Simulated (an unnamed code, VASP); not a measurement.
**One calculation of AgBr, two programs**

The input INCAR:

```
SYSTEM = AgBr
PREC = Accurate
ENCUT = 500
EDIFF = 1E-6
ISMEAR = 0
SIGMA = 0.014
LREAL = .False.
LASPH = .True.
NELM = 120
ALGO = Normal
ISIF = 2
LWAVE = .False.
LCHARG = .False.
GGA = PE
NBANDS = 16
GGA_COMPAT = .False.
```

The input KPOINTS:

```
Automatic mesh
0
Gamma
  8 8 8
  0 0 0
```

File POSCAR:

```
AgBr
1.0
    0.0000000000      2.8701500000      2.8701500000
    2.8701500000      0.0000000000      2.8701500000
    2.8701500000      2.8701500000      0.0000000000
Ag Br
1 1
Direct
    0.0000000000      0.0000000000      0.0000000000
    0.5000000000      0.5000000000      0.5000000000
```

input.yaml

```yaml
crystal:
  lattice:
    - [0.0, 2.87015, 2.87015]
    - [2.87015, 0.0, 2.87015]
    - [2.87015, 2.87015, 0.0]
  atoms:
    - { symbol: Ag, position: [0.0, 0.0, 0.0] }
    - { symbol: Br, position: [0.5, 0.5, 0.5] }
kpoints:
  mp_grid: { grid: [8, 8, 8] }
scf:
  occupations: { method: gaussian, width: 0.014 }
hamiltonian:
  xc: pbe
  pseudopotentials: { kind: all_electron, lapw: { basis_error: 0.001 } }
output:
  forces: true
  stress: true
  eigenvalues: true
```

Alike in both runs: task single point; functional PBE; k mesh 8 × 8 × 8; occupations gaussian, width 0.014 eV; no spin polarisation.

|  | VASP | unnamed code |
| --- | --- | --- |
| version | VASP 6.6.1 | unnamed code |
| potentials or method | VASP PAW PBE potentials, release 64 (Ag, Br), cutoff 500 eV | all-electron LAPW, scalar-relativistic |

|  | VASP | unnamed code | unnamed code less VASP |
| --- | --- | --- | --- |
| gap on the k mesh at the Fermi level (eV) | 0.67 | 0.67 | +0.002 |
| least direct gap on the mesh (eV) | 2.61 | 2.61 | +0.002 |
| pressure (GPa) | 2.3 | 2.3 | +0.04 |

The unnamed code ran all-electron here, and VASP with PAW potentials.

Run times:

- unnamed code: 4.8 s of wall time on 1 thread of an Intel Xeon Platinum 8488C (Sapphire Rapids), started by `dft run input.yaml --threads 1 --pin off --max-ram 3072MiB --backend cpu --events-out ev --progress --plain --runs-dir out`.

Each time is that of a single run on a host shared with other jobs, which can slow it. A time includes anything else that the run computed. The unnamed code was a development build.
